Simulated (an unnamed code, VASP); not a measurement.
## Two plane-wave programs on ScS4

```
CELL_PARAMETERS angstrom
3.62086 0.00000 0.00000
-1.81043 3.13576 0.00000
0.00000 0.00000 10.25918
ATOMIC_POSITIONS crystal
Sc 0.00000 0.00000 0.00000
S 0.00000 0.00000 0.40774
S 0.00000 0.00000 0.59226
S 0.66667 0.33333 0.85785
S 0.33333 0.66667 0.14215
```

Alike in both runs: task relaxation of cell and atoms; functional PBE; k mesh 12 × 12 × 4; occupations gaussian, width 0.1 eV; no spin polarisation.

|  | VASP | unnamed code |
| --- | --- | --- |
| version | VASP 6.6.1 | unnamed code |
| potentials or method | VASP PAW PBE potentials, release 64 (Sc_sv, S) | scalar-relativistic, plane waves, PAW |
| plane-wave cutoff (eV) | 600 | 420 |
| valence electrons in the cell | 35 | 35 |

|  | VASP | unnamed code | unnamed code less VASP |
| --- | --- | --- | --- |
| gap on the k mesh at the Fermi level, each at its own relaxed structure (eV) | none | none | - |
| relaxed volume (Å³/atom) | 23.60 | 23.62 | +0.017 |
| relaxed length of the cell vector where the two differ most in proportion (Å) | 10.832 | 10.813 | -0.0195 |

A gap of «none» marks a metal or a gap that the smearing closes.

Time and hardware:

|  | VASP | unnamed code |
| --- | --- | --- |
| wall time | not given | 71 s |
| run on | 1 core | 1 thread |
| processor | AMD EPYC 7R13 (Zen 3) | AMD EPYC 7R43 (Zen 3) |
| launch command | `mpirun -np 1 vasp_std > vasp.out` | `dft run input.yaml --threads 1 --pin off --max-ram 2560MiB --backend cpu --events-out ev --progress --plain --runs-dir out` |

Each run was timed once on a shared host, so it is rough. The unnamed code's time covers its whole relaxation, of 6 steps. The unnamed code was a development build. These times show the scale of the cost.
